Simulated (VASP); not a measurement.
Runs of VASP 6.6.1 on AlPt. The structure is that of space group Fm-3m (No. 225), or close to it. The cells are those of the table. The cell was generated, and may not be a known phase.

| task | cell | k mesh | gap on the mesh (eV) | pressure (GPa) |
| --- | --- | --- | --- | --- |
| single point | a = 3.632 Å, angles 60.0°, 2 atoms | 18 × 18 × 18 | none | (a) |
| single point | a = 3.630 Å, angles 60.0°, 2 atoms | 6 × 6 × 6 | none | -0.3 |
| relaxation of cell and atoms | relaxed from a = 3.515 Å, angles 60.0°, 2 atoms | 6 × 6 × 6 | none | -0.3 |
| relaxation of cell and atoms | relaxed from a = 3.630 Å, angles 60.0°, 2 atoms | 18 × 18 × 18 | none | 0.1 |
| single point | a = 3.515 Å, angles 60.0°, 2 atoms | 6 × 6 × 6 | none | 16.3 |

Alike in all rows: level PBE; potentials or basis VASP PAW PBE potentials, release 64 (Al, Pt); no spin polarisation; cutoff (eV) 500; smearing gaussian 0.1 eV.

Task: Fill in the values left out.

Result: (a) -0.1.

Caveats: some runs use coarse meshes; spin-orbit coupling is left out, which moves the levels of the heavy elements; the relaxation stopped at its first step, so nothing moved (at least some runs).

A k mesh can miss the band edges, and the runs leave out spin-orbit coupling on Pt.

A gap of «none» marks levels without a gap at the run's occupations.

Wall times with 2 atoms in the input: PBE single point (3 runs), 17 s to 1.8 min each; PBE cell relaxation (2 runs), 32 to 91 s each. They ran on one MPI rank of Intel Xeon 8259CL. Launch command: `mpirun -np 1 vasp_std > vasp.out`. Each time covers all that its run computed. The hosts were shared, so the times are rough.
